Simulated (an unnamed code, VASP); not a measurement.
**VN in VASP and in the unnamed code**

File INCAR:

```
ALGO = Normal ; EDIFF = 1E-6
ENCUT = 600 ; GGA_COMPAT = F
ISIF = 2 ; ISMEAR = 0
LASPH = T ; LCHARG = F
LREAL = F ; LWAVE = F
NBANDS = 16 ; NELM = 120
PREC = Accurate ; SIGMA = 0.1
```

The input KPOINTS:

```
k-points
0
Gamma
  8 8 8
```

File POSCAR:

```
VN
1.0
    0.0000000000      2.0400000000      2.0400000000
    2.0400000000      0.0000000000      2.0400000000
    2.0400000000      2.0400000000      0.0000000000
V N
1 1
Direct
    0.0000000000      0.0000000000      0.0000000000
    0.5000000000      0.5000000000      0.5000000000
```

Input for the unnamed code:

```yaml
crystal:
  lattice:
    - [0.0, 2.04, 2.04]
    - [2.04, 0.0, 2.04]
    - [2.04, 2.04, 0.0]
  atoms:
    - { symbol: V, position: [0.0, 0.0, 0.0] }
    - { symbol: "N", position: [0.5, 0.5, 0.5] }
basis:
  ecutwfc: 420
kpoints:
  mp_grid: { grid: [8, 8, 8] }
hamiltonian:
  xc: lda
  pseudopotentials: { kind: paw, paw: { folder: soft_1 } }
scf:
  occupations: { method: gaussian, width: 0.1 }
output:
  forces: true
  stress: true
  eigenvalues: true
```

Alike in both runs: task single point; functional LDA; k mesh 8 × 8 × 8; occupations gaussian, width 0.1 eV; no spin polarisation.

|  | VASP | unnamed code |
| --- | --- | --- |
| version | VASP 6.6.1 | unnamed code |
| potentials or method | VASP PAW LDA potentials, release 64 (V_sv, N), cutoff 600 eV | scalar-relativistic, plane waves, PAW |
| valence electrons in the cell | 18 | 18 |

The unnamed code gave:

```
gap on the k mesh at the Fermi level (eV) : none
pressure (GPa)                            : -9.5
```

Estimate VASP's values.

gap on the k mesh at the Fermi level (eV): none; pressure (GPa): -8.5.

LDA's correlation is that of Perdew and Zunger in VASP and of Perdew and Wang (1992) in the unnamed code. A gap of «none» marks a metal or a gap that the smearing closes.

Run times:

- unnamed code: 0.3 s of wall time on 4 threads of an Intel Xeon 6975P-C (Granite Rapids), started by `dft run input.yaml --threads 4 --pin off --max-ram 11264MiB --backend cpu --events-out ev --progress --plain --runs-dir out`.

Each run was timed once on a host shared with other jobs, which can slow it. A run may also have computed things that aren't shown. The unnamed code was a development build. These times show the scale of the cost.
